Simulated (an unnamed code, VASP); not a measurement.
# LaCo2 in VASP and in the unnamed code

POSCAR

```
LaCo2
1.0
    0.0000000000      3.6579090000      3.6579090000
    3.6579090000      0.0000000000      3.6579090000
    3.6579090000      3.6579090000      0.0000000000
La Co
2 4
Direct
    0.0000000000      0.0000000000      0.0000000000
    0.2500000000      0.2500000000      0.2500000000
    0.6250000000      0.6250000000      0.6250000000
    0.1250000000      0.6250000000      0.6250000000
    0.6250000000      0.6250000000      0.1250000000
    0.6250000000      0.1250000000      0.6250000000
```

INCAR.step1

```
SYSTEM = LaCo2
PREC     = Accurate       ! precision mode
ENCUT    = 660            ! plane-wave cutoff, eV
ISMEAR   = 0              ! smearing method
SIGMA    = 0.0147         ! smearing width, eV
LREAL    = .FALSE.        ! projectors in reciprocal space
LASPH    = .TRUE.         ! aspherical terms in the spheres
NELM     = 200            ! most SCF steps
NBANDS   = 38             ! bands
GGA      = PE             ! functional
ALGO     = Normal         ! electronic algorithm
EDIFF    = 1E-5           ! SCF threshold, eV
LWAVE    = .TRUE.         ! write WAVECAR
LCHARG   = .FALSE.        ! write CHGCAR
GGA_COMPAT= .FALSE.      
LMAXMIX  = 6              ! l up to which the mixer works
```

The input INCAR.step2:

```
SYSTEM = LaCo2
PREC     = Accurate       ! precision mode
ENCUT    = 660            ! plane-wave cutoff, eV
EDIFF    = 1E-6           ! SCF threshold, eV
ISMEAR   = 0              ! smearing method
SIGMA    = 0.0147         ! smearing width, eV
LREAL    = .FALSE.        ! projectors in reciprocal space
LASPH    = .TRUE.         ! aspherical terms in the spheres
NELM     = 200            ! most SCF steps
ALGO     = Normal         ! electronic algorithm
ISIF     = 2              ! what is computed and relaxed
LWAVE    = .FALSE.        ! write WAVECAR
LCHARG   = .TRUE.         ! write CHGCAR
METAGGA  = R2SCAN         ! meta-GGA
LMIXTAU  = .TRUE.       
LELF     = .TRUE.         ! ELF
LVHAR    = .TRUE.       
NBANDS   = 38             ! bands
ISTART   = 1            
GGA_COMPAT= .FALSE.      
LMAXMIX  = 6              ! l up to which the mixer works
```

File KPOINTS:

```
regular mesh
0
G
  4 4 4
  0 0 0
```

Input for the unnamed code:

```yaml
crystal:
  lattice:
    - [0.0, 3.657909, 3.657909]
    - [3.657909, 0.0, 3.657909]
    - [3.657909, 3.657909, 0.0]
  atoms:
    - { symbol: La, position: [0.0, 0.0, 0.0] }
    - { symbol: La, position: [0.25, 0.25, 0.25] }
    - { symbol: Co, position: [0.625, 0.625, 0.625] }
    - { symbol: Co, position: [0.125, 0.625, 0.625] }
    - { symbol: Co, position: [0.625, 0.625, 0.125] }
    - { symbol: Co, position: [0.625, 0.125, 0.625] }
  symmetry: { tolerance: 0.0003 }
kpoints:
  mp_grid: { grid: [4, 4, 4], shift: [0, 0, 0] }
magnetization:
  spin_polarized: false
scf:
  occupations: { method: gaussian, width: 0.0147 }
hamiltonian:
  pseudopotentials: { kind: paw }
  xc: r2scan
basis:
  ecutwfc: 500
output:
  forces: true
  stress: true
  eigenvalues: true
```

Alike in both runs: task single point; functional r2SCAN; k mesh 4 × 4 × 4; occupations gaussian, width 0.0147 eV; no spin polarisation.

```csv
,VASP,unnamed code
version,VASP 6.6.1,unnamed code
potentials or method,"VASP PAW PBE potentials, release 64 (La, Co)",PAW plane waves
plane-wave cutoff (eV),660,500
valence electrons in the cell,58,90
```

```csv
,VASP,unnamed code,unnamed code less VASP
gap on the k mesh at the Fermi level (eV),none,none,-
pressure (GPa),-5.4,-5.3,+0.09
```

VASP's potentials were made for PBE, not for r2SCAN. A gap of «none» marks a metal or a gap that the smearing closes. With one functional, cell and mesh, what is left measures potentials, basis and numerics. VASP's potentials hold 58 valence electrons a cell and the unnamed code's 90, so a difference there can come from the potentials and not from the codes.

The k mesh is coarse, so the values compare programs but aren't converged. Spin-orbit coupling is off throughout.
